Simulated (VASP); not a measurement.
A run of VASP 6.6.1 is set up as follows.

Contents of INCAR:

```
SYSTEM = GaN
PREC = Accurate
ENCUT = 520
EDIFF = 1E-6
ISMEAR = 0
SIGMA = 0.05
LREAL = .FALSE.
LASPH = .TRUE.
NELM = 120
ALGO = Normal
ISIF = 2
LWAVE = .FALSE.
LCHARG = .TRUE.
LDIPOL = .TRUE.
IDIPOL = 3
DIPOL = 0.5 0.5 0.374
GGA = PE
IVDW = 12
LELF = .TRUE.
LVHAR = .TRUE.
LVACPOTAV = .TRUE.
NBANDS = 26
GGA_COMPAT = .FALSE.
NELMDL = -8
```

Contents of KPOINTS:

```
Automatic mesh
0
G
  9 9 1
  0 0 0
```

Contents of POSCAR:

```
GaN
1.0
    3.2065728721      0.0000000000      0.0000000000
   -1.6032864360      2.7769735663      0.0000000000
    0.0000000000      0.0000000000     17.5000000000
Ga N
2 2
Direct
    0.3333333333      0.6666666667      0.2571428571
    0.3333333333      0.8333333333      0.4914285714
    0.6666666667      0.3333333333      0.2571428571
    0.6666666667      0.5000000000      0.4914285714
```

Potentials or basis: VASP PAW PBE potentials, release 64 (Ga_d, N).

Launch:

```console
$ cat potpaw_PBE.64/Ga_d/POTCAR potpaw_PBE.64/N/POTCAR > POTCAR
$ mpirun -np 1 vasp_std > vasp.out
```

Q: Predict the band gap on the k mesh.

A: 1.76 eV (least direct gap 2.16 eV).

Q: Predict the dispersion energy per atom.

A: -0.118 eV.

Q: What does it give for the largest force?

A: 0.053 eV/Å.

Forces on the atoms (eV/Å):
```
Ga   0.006 -0.004  0.053
Ga   0.000  0.007 -0.053
N    0.007 -0.018 -0.010
N   -0.012  0.015  0.010
```

Caveat: the cell differs from its parent crystal (layers slid over each other).

The PBE+D3(BJ) single point behind this (4 atoms in its input) took 4.9 min of wall time on one MPI rank of Intel Xeon 8259CL. The host was shared with other jobs.
